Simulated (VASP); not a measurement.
Runs of VASP 6.6.1 on PbS. The structure is that of space group Fm-3m (No. 225), or close to it. The cells are those of the table. 

| cell | gap on the mesh (eV) | pressure (GPa) |
| --- | --- | --- |
| a = 4.266 Å, angles 60.0°, 2 atoms | (a) | -2.6 |
| a = 3.976 Å, angles 60.0°, 2 atoms | (c) | 12.9 |
| a = 4.141 Å, angles 60.0°, 2 atoms | 0.21 | (b) |
| a = 4.097 Å, angles 60.0°, 2 atoms | 0.08 | 4.7 |

Alike in all rows: task single point; level PBE+D3(BJ); potentials or basis VASP PAW PBE potentials, release 64 (Pb_d, S); no spin polarisation; k mesh 12 × 12 × 12; cutoff (eV) 500; smearing gaussian 0.03 eV.

Task: Estimate the missing entries.

Result: (a) 0.54; (b) 2.4; (c) 0.38.

Caveats: spin-orbit coupling is left out, which moves the levels of the heavy elements; the cell stands under pressure (at least some runs).

A k mesh can miss the band edges, and the runs leave out spin-orbit coupling on Pb.

Timing: 4 timed runs behind this (PBE+D3(BJ) single point; inputs of 2 atoms) took 36 to 56 s of wall time each, on one MPI rank of Intel Xeon 8481C. Launch command: `mpirun -np 1 vasp_std > vasp.out`. The hosts were shared with other jobs, which can slow a run.
